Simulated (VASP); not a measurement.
Set up this calculation in VASP 6.6.1, as the native input.

```yaml
Task: single point
Functional: PBE
Dispersion: D3(BJ)
Potentials_or_basis: VASP PAW PBE potentials, release 64 (Al, N)
Cutoff: 520 eV
k_mesh: 9 × 9 × 1
Occupations: gaussian, width 0.05 eV
Spin: no spin polarisation
Dipole_correction: yes
Further_INCAR_settings: ALGO = Normal; EDIFF = 1e-06; NBANDS = 16; NELMDL = -8
```

The structure of AlN lies in POSCAR:

```
AlN
1.0
    3.1210849907      0.0000000000      0.0000000000
   -1.5605424954      2.7029388893      0.0000000000
    0.0000000000      0.0000000000     17.5000000000
Al N
2 2
Direct
    0.3333333333      0.6666666667      0.2571428571
    1.2222222222     -0.2222222222      0.5028571429
    0.6666666667      0.3333333333      0.2571428571
    0.8888888889      0.1111111111      0.5028571429
```

These files were run (other wordings do the same):

INCAR

```
SYSTEM = AlN
PREC = Accurate
ENCUT = 520
EDIFF = 1E-6
ISMEAR = 0
SIGMA = 0.05
LREAL = .False.
LASPH = .True.
NELM = 120
ALGO = Normal
ISIF = 2
LWAVE = .False.
LCHARG = .False.
LDIPOL = .True.
IDIPOL = 3
DIPOL = 0.5 0.5 0.380
GGA = PE
IVDW = 12
NBANDS = 16
GGA_COMPAT = .False.
NELMDL = -8
```

KPOINTS

```
regular mesh
0
Gamma
  9 9 1
  0 0 0
```

Potentials or basis: VASP PAW PBE potentials, release 64 (Al, N).

The run is started by

```console
$ cat potpaw_PBE.64/Al/POTCAR potpaw_PBE.64/N/POTCAR > POTCAR
$ mpirun -np 1 vasp_std > vasp.out
```

It gave:

```
Largest force              : 0.076 eV/Å
Band gap on the k mesh     : 2.49 eV, indirect (least direct gap 3.24 eV)
Dispersion energy per atom : -0.117 eV
```

It took 43 s on 1 thread of Intel(R) Xeon(R) 6975P-C (Granite Rapids) (shared host), peak memory 0.28 GiB.
